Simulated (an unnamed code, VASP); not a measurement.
**MnS: VASP beside the unnamed code**

```
CELL_PARAMETERS angstrom
0.00000 2.60450 2.60450
2.60450 0.00000 2.60450
2.60450 2.60450 0.00000
ATOMIC_POSITIONS crystal
Mn 0.00000 0.00000 0.00000
S 0.50000 0.50000 0.50000
```

Alike in both runs: task relaxation of cell and atoms; functional PBE; dispersion D3(BJ); k mesh 9 × 9 × 9; occupations fermi-dirac, width 0.05 eV; collinear spin.

```csv
,VASP,unnamed code
version,VASP 6.6.1,unnamed code
potentials or method,"VASP PAW PBE potentials, release 64 (Mn_pv, S)",unnamed-code PAW
plane-wave cutoff (eV),600,420
valence electrons in the cell,19,21
```

The unnamed code gave:

- net moment per atom (μB): 2.17
- size of the moment on the site where the two differ most (μB): 3.89
- relaxed volume (Å³/atom): 15.81
- relaxed length of the cell vector where the two differ most in proportion (Å): 3.550

What did VASP give for the same quantities?

net moment per atom (μB): 2.18; size of the moment on the site where the two differ most (μB): 3.99; relaxed volume (Å³/atom): 15.82; relaxed length of the cell vector where the two differ most in proportion (Å): 3.550.

Site moments also hang on the region over which each program counts them. VASP's potentials hold 19 valence electrons a cell and the unnamed code's 21, so a difference there can come from the potentials and not from the codes.

Noted on the unnamed code's run: the plane-wave basis is chosen anew once the cell has moved, so the energies of steps on either side of that aren't comparable.

Cost of the runs:

- unnamed code: 10 s of wall time on 2 threads of an Arm Neoverse V2, started by `dft run input.yaml --threads 2 --pin off --max-ram 5632MiB --backend cpu --events-out ev --progress --plain --runs-dir out`.

Each run was timed once on a host shared with other jobs, which can slow it. The unnamed code's time covers its whole relaxation, of 9 steps. The unnamed code was a development build.
